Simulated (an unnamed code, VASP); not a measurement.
# Two plane-wave programs on MnO2

```
Mn O
1.0
     1.45186    0.83823    4.65909
    -1.45186    0.83823    4.65909
     0.00000   -1.67646    4.65909
Mn O
1 2
Direct
  0.00000 0.00000 0.00000
  0.26436 0.26436 0.26436
  0.73564 0.73564 0.73564
```

Alike in both runs: task single point; functional PBEsol; k mesh 12 × 12 × 12; collinear spin; Hubbard terms Mn d U = 6.9 eV, J = 0.9 eV.

|  | VASP | unnamed code |
| --- | --- | --- |
| version | VASP 6.6.1 | unnamed code |
| potentials or method | VASP PAW PBE potentials, release 64 (Mn_pv, O), cutoff 520 eV | plane waves, PAW |
| occupations | fermi-dirac, width 0.1 eV | fermi-dirac |
| valence electrons in the cell | 25 | 27 |

The unnamed code gave:

```
pressure (GPa)                                                : -2.1
traceless stress, the component that is largest in VASP (GPa) : -0.72
net moment per atom (μB)                                      : 1.00
size of the moment on the site where the two differ most (μB) : 2.93
```

Task: Estimate VASP's values.

Result: Pressure (GPa): -2.7; traceless stress, the component that is largest in VASP (GPa): 0.05; net moment per atom (μB): 1.00; size of the moment on the site where the two differ most (μB): 3.29.

VASP's potentials were made for PBE, not for PBEsol. Site moments also hang on the region over which each program counts them. The programs project onto different local orbitals, so the same U acts differently, and such runs can settle in different states. VASP's potentials hold 25 valence electrons a cell and the unnamed code's 27, so a difference there can come from the potentials and not from the codes. The unnamed code's warnings: stress scf threshold loose.
